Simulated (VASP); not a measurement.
# Rb4O (I-43m) in VASP: further runs

Rb4O is run at these levels: PBE; tasks: single point.

Everything below comes from runs of VASP 6.6.1. Logs are shortened: lines on timing, memory, paths and dates and some standing lists are left out, and cuts for length are marked.

**1. The cell of the first run**

Symmetry: I-43m, No. 217, cubic system. Conventional cell: a = 7.438 Å, b = 7.438 Å, c = 7.438 Å, α = 90.00°, β = 90.00°, γ = 90.00°. Within 3.1 Å of Rb (site symmetry 3m) lie 1 O at 2.38 Å. O (site symmetry -43m) has 4 Rb at 2.38 Å within 3.1 Å.

The cell was generated, and may not be a known phase.

**2. Single point, PBE**

Input file INCAR:

```
PREC = Accurate
ENCUT = 520
EDIFF = 1E-6
ISMEAR = 0
SIGMA = 0.1
LREAL = False
LASPH = True
NELM = 100
ALGO = Normal
ISIF = 2
LWAVE = False
LCHARG = False
GGA = PE
NBANDS = 29
```

Input file KPOINTS:

```
Automatic mesh
0
Gamma
  4 4 4
```

Input file POSCAR:

```
Rb4O
1.0
   -3.7189629200      3.7189629200      3.7189629200
    3.7189629200     -3.7189629200      3.7189629200
    3.7189629200      3.7189629200     -3.7189629200
Rb O
4 1
Direct
    0.0000000000      0.6305807800      0.0000000000
    0.3694192200      0.3694192200      0.3694192200
    0.0000000000      0.0000000000      0.6305807800
    0.6305807800      0.0000000000      0.0000000000
    0.0000000000      0.0000000000      0.0000000000
```

Potentials or basis: VASP PAW PBE potentials, release 64 (Rb_sv, O).

The run is started by

```
$ cat potpaw_PBE.64/Rb_sv/POTCAR potpaw_PBE.64/O/POTCAR > POTCAR
$ mpirun -np 1 vasp_std > vasp.out
```

OUTCAR:

```text
PREC = Accurate
   ENCUT = 520
   EDIFF = 1E-6
   ISMEAR = 0
   LREAL = False
   LASPH = True
   NELM = 100
   ISIF = 2
   GGA = PE

 ion  position               nearest neighbor table
   1  0.000  0.631  0.000-   5 2.38   2 3.89   4 3.89   3 3.89   4 3.96   3 3.96   2 3.96   3 3.96
                             4 3.96   2 3.96   3 5.44   3 5.44   4 5.44   2 5.44   2 5.44   4 5.44
   2  0.369  0.369  0.369-   5 2.38   1 3.89   4 3.89   3 3.89   3 3.96   4 3.96   3 3.96   1 3.96
                             4 3.96   1 3.96   1 5.44   3 5.44   4 5.44   1 5.44   4 5.44   3 5.44
   3  0.000  0.000  0.631-   5 2.38   1 3.89   4 3.89   2 3.89   2 3.96   4 3.96   1 3.96   1 3.96
                             4 3.96   2 3.96   1 5.44   4 5.44   4 5.44   2 5.44   1 5.44   2 5.44
   4  0.631  0.000  0.000-   5 2.38   2 3.89   3 3.89   1 3.89   2 3.96   3 3.96   1 3.96   2 3.96
                             1 3.96   3 3.96   3 5.44   1 5.44   3 5.44   2 5.44   1 5.44   2 5.44
   5  0.000  0.000  0.000-   1 2.38   2 2.38   3 2.38   4 2.38

  LATTYP: Found a body centered cubic cell.
 ALAT       =     7.4379258400

  Lattice vectors:

 A1 = (  -3.7189629200,   3.7189629200,   3.7189629200)
 A2 = (   3.7189629200,  -3.7189629200,   3.7189629200)
 A3 = (   3.7189629200,   3.7189629200,  -3.7189629200)

Analysis of symmetry for initial positions (statically):
=====================================================================
 Subroutine PRICEL returns:
 Original cell was already a primitive cell.

 Routine SETGRP: Setting up the symmetry group for a
 body centered cubic supercell.

 Subroutine GETGRP returns: Found 24 space group operations
 (whereof 24 operations were pure point group operations)
 out of a pool of 48 trial point group operations.

The static configuration has the point symmetry T_d .

Analysis of symmetry for dynamics (positions and initial velocities):
=====================================================================
 Subroutine PRICEL returns:
 Original cell was already a primitive cell.

 Routine SETGRP: Setting up the symmetry group for a
 body centered cubic supercell.

 Subroutine GETGRP returns: Found 24 space group operations
 (whereof 24 operations were pure point group operations)
 out of a pool of 48 trial point group operations.

The dynamic configuration has the point symmetry T_d .

 Subroutine INISYM returns: Found 24 space group operations
 (whereof 24 operations are pure point group operations),
 and found     1 'primitive' translations

----------------------------------------------------------------------------------------

                                     Primitive cell

  volume of cell :     205.7432

  direct lattice vectors                    reciprocal lattice vectors
    -3.718962920  3.718962920  3.718962920     0.000000000  0.134446084  0.134446084
     3.718962920 -3.718962920  3.718962920     0.134446084  0.000000000  0.134446084
     3.718962920  3.718962920 -3.718962920     0.134446084  0.134446084  0.000000000

  length of vectors
     6.441432729  6.441432729  6.441432729     0.190135475  0.190135475  0.190135475

  position of ions in fractional coordinates (direct lattice)
     0.000000000  0.630580780  0.000000000
     0.369419220  0.369419220  0.369419220
     0.000000000  0.000000000  0.630580780
     0.630580780  0.000000000  0.000000000
     0.000000000  0.000000000  0.000000000

  ion indices of the primitive-cell ions
   primitive index   ion index
                 1           1
                 2           2
                 3           3
                 4           4
                 5           5

----------------------------------------------------------------------------------------

 KPOINTS: Automatic mesh

Automatic generation of k-mesh.
 Grid dimensions read from file:
 generate k-points for:    4    4    4

 Generating k-lattice:

  Cartesian coordinates                     Fractional coordinates (reciprocal lattice)
     0.000000000  0.033611521  0.033611521     0.250000000  0.000000000  0.000000000
     0.033611521  0.000000000  0.033611521     0.000000000  0.250000000  0.000000000
     0.033611521  0.033611521  0.000000000     0.000000000  0.000000000  0.250000000

  Length of vectors
     0.047533869  0.047533869  0.047533869

  Shift w.r.t. Gamma in fractional coordinates (k-lattice)
     0.000000000  0.000000000  0.000000000

 Subroutine IBZKPT returns following result:
 ===========================================

 Found      8 irreducible k-points:

 Following reciprocal coordinates:
            Coordinates               Weight
  0.000000  0.000000  0.000000      1.000000
  0.250000  0.000000  0.000000     12.000000
  0.500000  0.000000  0.000000      6.000000
  0.250000  0.250000  0.000000     24.000000
  0.250000  0.250000  0.250000      2.000000
 -0.250000  0.250000  0.250000      6.000000
  0.500000  0.500000  0.250000     12.000000
  0.500000  0.500000  0.500000      1.000000
   k-points           NKPTS =      8   k-points in BZ     NKDIM =      8   number of bands    NBANDS=     29
   number of dos      NEDOS =    301   number of ions     NIONS =      5
   total plane-waves  NPLWV = 110592
   dimension x,y,z NGX =    48 NGY =   48 NGZ =   48
   dimension x,y,z NGXF=    96 NGYF=   96 NGZF=   96
   ions per type =               4   1
   NGX,Y,Z   is equivalent  to a cutoff of  12.39, 12.39, 12.39 a.u.
   NGXF,Y,Z  is equivalent  to a cutoff of  24.78, 24.78, 24.78 a.u.
 SYSTEM =  unknown system
   PREC   = accura    normal or accurate (medium, high low for compatibility)
   ISTART =      0    job   : 0-new  1-cont  2-samecut
   ICHARG =      2    charge: 1-file 2-atom 10-const
   ISPIN  =      1    spin polarized calculation?
   LNONCOLLINEAR =      F non collinear calculations
   LSORBIT =      F    spin-orbit coupling
   LASPH  =      T    aspherical Exc in radial PAW
   ENCUT  =  520.0 eV  38.22 Ry    6.18 a.u.  11.98 11.98 11.98*2*pi/ulx,y,z
   NELM   =    100;   NELMIN=  2; NELMDL= -5     # of ELM steps
   EDIFF  = 0.1E-05   stopping-criterion for ELM
   LREAL  =      F    real-space projection
   EDIFFG = 0.1E-04   stopping-criterion for IOM
   NSW    =      0    number of steps for IOM
   IBRION =     -1    ionic relax: 0-MD 1-quasi-New 2-CG
   NFREE  =      0    steps in history (QN), initial steepest desc. (CG)
   ISIF   =      2    stress and relaxation
   ISYM   =      2    0-nonsym 1-usesym 2-fastsym
   POTIM  = 0.5000    time-step for ionic-motion
   TEBEG  =    0.0;   TEEND  =   0.0 temperature during run
   PSTRESS=    0.0 pullay stress
   NELECT =      42.0000    total number of electrons
   NUPDOWN=      -1.0000    fix difference up-down
   EMIN   =  10.00;   EMAX   =-10.00  energy-range for DOS
   EFERMI =   0.00;   METHOD = LEGACY
   ISMEAR =     0;   SIGMA  =   0.10  broadening in eV -4-tet -1-fermi 0-gaus
   EFERMI_NEDOS =   21; number of points for ismear=-14 and -15
   IALGO  =     38    algorithm
   IMIX   =      4    mixing-type and parameters
     AMIX     =   0.40;   BMIX     =  1.00
     AMIX_MAG =   1.60;   BMIX_MAG =  1.00
  volume/ion in A,a.u.               =      41.15       277.68
  Fermi-wavevector in a.u.,A,eV,Ry     =   0.963939  1.821580 12.642232  0.929178
  Thomas-Fermi vector in A             =   2.093527
   LORBIT       =      0    0 simple, 1 ext, 2 COOP (PROOUT), +10 PAW based schemes
   GGA     = PE    functional components
   LHFCALC =     F    Hartree Fock is set to
   AEXX    =    0.0000 exact exchange contribution
   IVDW    =     0    specifies the selected vdW correction
   LEPSILON=     F    determine dielectric tensor
   LRPA    =     F    only Hartree local field effects (RPA)
 non-spin polarized calculation
 Gauss-broadening in eV      SIGMA  =   0.10
  energy-cutoff  :      520.00
  volume of cell :      205.74
 maximum number of plane-waves:      5594
   NGX = 23   NGY = 23   NGZ = 23

 number of electron      42.0000005 magnetization

 Free energy of the ion-electron system (eV)
  ---------------------------------------------------
  ext. energy  EPLUGINS =         0.00000000
  ---------------------------------------------------
  free energy    TOTEN  =       -10.48475500 eV

  energy without entropy =      -10.47070367  energy(sigma->0) =      -10.47772933

 E-fermi :   1.6098     XC(G=0):  -7.0854

 val. band max:        1.5833608585   @ k =   0.5000   0.5000   0.2500
 cond. band min:       1.6690677019   @ k =   0.2500   0.2500   0.2500
 fundamental gap:      0.0857068434
 Fermi energy:         1.6097835354

 k-point     1 :       0.0000    0.0000    0.0000
  band No.  band energies     occupation
      1     -26.6645      2.00000
      2     -26.5418      2.00000
      3     -26.5418      2.00000
      4     -26.5418      2.00000
      5     -15.5112      2.00000
      6     -11.1097      2.00000
[... 21 lines left out ...]
     28       4.5276      0.00000
     29       4.5276      0.00000

 k-point     2 :       0.2500    0.0000    0.0000
  band No.  band energies     occupation
      1     -26.6470      2.00000
      2     -26.5531      2.00000
      3     -26.5482      2.00000
      4     -26.5421      2.00000
      5     -15.5254      2.00000
      6     -11.1349      2.00000
[... 21 lines left out ...]
     28       4.6989      0.00000
     29       5.0557      0.00000

 k-point     3 :       0.5000    0.0000    0.0000
  band No.  band energies     occupation
      1     -26.6208      2.00000
      2     -26.5740      2.00000
      3     -26.5536      2.00000
      4     -26.5423      2.00000
      5     -15.5392      2.00000
      6     -11.1429      2.00000
[... 126 lines left out ...]
      5     -15.5535      2.00000
      6     -11.0989      2.00000
[... 21 lines left out ...]
     28       5.0432      0.00000
     29       5.0673      0.00000

 k-point     8 :       0.5000    0.5000    0.5000
  band No.  band energies     occupation
      1     -26.5734      2.00000
      2     -26.5734      2.00000
      3     -26.5734      2.00000
      4     -26.5707      2.00000
      5     -15.5675      2.00000
      6     -11.1450      2.00000
[... 21 lines left out ...]
     28       4.8056      0.00000
     29       4.8056      0.00000

------------------------ aborting loop because EDIFF is reached ----------------------------------------

  FORCE on cell =-STRESS in cart. coord.  units (eV):
  Direction    XX          YY          ZZ          XY          YZ          ZX
  --------------------------------------------------------------------------------------
  -------------------------------------------------------------------------------------
  Total        5.9979219      5.9979219      5.9979219      0.0000000      0.0000000     -0.0000000
  in kB       46.7074171     46.7074171     46.7074171      0.0000000      0.0000000     -0.0000000
  external PRESSURE =      46.7074171 kB  Pullay stress =       0.0000000 kB

 VOLUME and BASIS-vectors are now :
 -----------------------------------------------------------------------------
  energy-cutoff  :      520.00
  volume of cell :      205.74
      direct lattice vectors                 reciprocal lattice vectors
    -3.718962920  3.718962920  3.718962920     0.000000000  0.134446084  0.134446084
     3.718962920 -3.718962920  3.718962920     0.134446084  0.000000000  0.134446084
     3.718962920  3.718962920 -3.718962920     0.134446084  0.134446084  0.000000000

 POSITION                                       TOTAL-FORCE (eV/Angst)
 -----------------------------------------------------------------------------------
      2.34511     -2.34511      2.34511        -0.521311      0.521311     -0.521311
      1.37386      1.37386      1.37386         0.521311      0.521311      0.521311
      2.34511      2.34511     -2.34511        -0.521311     -0.521311      0.521311
     -2.34511      2.34511      2.34511         0.521311     -0.521311     -0.521311
      0.00000      0.00000      0.00000         0.000000     -0.000000      0.000000
 -----------------------------------------------------------------------------------
    total drift:                               -0.000000     -0.000000     -0.000000

  FREE ENERGIE OF THE ION-ELECTRON SYSTEM (eV)
  ---------------------------------------------------
  free  energy   TOTEN  =       -10.4847550034 eV

  energy  without entropy=      -10.4707036652  energy(sigma->0) =      -10.47772933
```

It took 61 s on 1 thread of Intel Xeon Platinum 8488C (Sapphire Rapids), shared host; peak memory 0.33 GiB.

Results:

```yaml
Free_energy: -10.4848 eV
Pressure: 4.7 GPa
Largest_force: 0.903 eV/Å
Band_gap_on_the_k_mesh: zero (bands 21 and 22 overlap by 0.95 eV)
```

Forces on the atoms (eV/Å):
```
Rb  -0.521  0.521 -0.521
Rb   0.521  0.521  0.521
Rb  -0.521 -0.521  0.521
Rb   0.521 -0.521 -0.521
O    0.000  0.000  0.000
```

Levels at points of the mesh, in eV from the Fermi level:
```
           k point  band 19  band 20  band 21  band 22  band 23  band 24
(0.00, 0.00, 0.00)    -1.92    -1.92    -1.92     0.89     0.89     2.84
(0.50, 0.00, 0.00)    -2.16    -1.95    -0.41    -0.20     0.85     2.17
(0.50, 0.50, 0.50)    -2.37    -2.37     0.75     0.75     1.11     1.11
```

Caveat: the cell stands under pressure.

**3. Single point, PBE**

This run uses another cell than the first one, of 65.53 Å³/atom.

Input file INCAR:

```
SYSTEM = Rb4O
ALGO = Normal ; EDIFF = 1E-7
ENCUT = 520 ; GGA = PE
ISIF = 2 ; ISMEAR = 0
LASPH = .True. ; LCHARG = .False.
LREAL = .False. ; LWAVE = .False.
NBANDS = 29 ; NELM = 60
PREC = Accurate ; SIGMA = 0.1
```

Input file KPOINTS:

```
k-points
0
Gamma
  4 4 4
  0 0 0
```

Input file POSCAR:

```
Rb4O
1.0
   -4.3429241490      4.3429241490      4.3429241490
    4.3429241490     -4.3429241490      4.3429241490
    4.3429241490      4.3429241490     -4.3429241490
Rb O
4 1
Direct
    0.0000000000      0.6616322812      0.0000000000
    0.3383677188      0.3383677188      0.3383677188
    0.0000000000      0.0000000000      0.6616322812
    0.6616322812      0.0000000000      0.0000000000
    0.0000000000      0.0000000000      0.0000000000
```

Potentials or basis: VASP PAW PBE potentials, release 64 (Rb_sv, O).

The run is started by

```
$ cat potpaw_PBE.64/Rb_sv/POTCAR potpaw_PBE.64/O/POTCAR > POTCAR
$ mpirun -np 1 vasp_std > vasp.out
```

Wall time 94 s (1 thread of Intel Xeon Platinum 8488C (Sapphire Rapids), shared host); peak memory 0.44 GiB.

Results (log left out):

```
Free energy            : -11.4524 eV
Pressure               : 0.2 GPa
Largest force          : 0.062 eV/Å
Band gap on the k mesh : zero (bands 21 and 22 overlap by 0.74 eV)
```

Forces on the atoms (eV/Å):
```
Rb  -0.036  0.036 -0.036
Rb   0.036  0.036  0.036
Rb  -0.036 -0.036  0.036
Rb   0.036 -0.036 -0.036
O    0.000  0.000  0.000
```

Levels at points of the mesh, in eV from the Fermi level:
```csv
k point,band 17,band 18,band 19,band 20,band 21,band 22,band 23,band 24,band 25,band 26
"(0.00, 0.00, 0.00)",-11.60,-1.47,-1.43,-1.43,-1.43,1.51,1.51,2.14,2.14,2.14
"(0.50, 0.00, 0.00)",-11.62,-1.66,-1.54,-1.45,-0.26,-0.23,1.05,1.59,1.91,2.18
"(0.50, 0.50, 0.50)",-11.64,-1.64,-1.64,-1.64,0.51,0.51,0.84,0.84,0.84,1.47
```

(Continued in part 2 of 2.)

The gap in the log of VASP goes by the Fermi energy; the results here count the filled bands.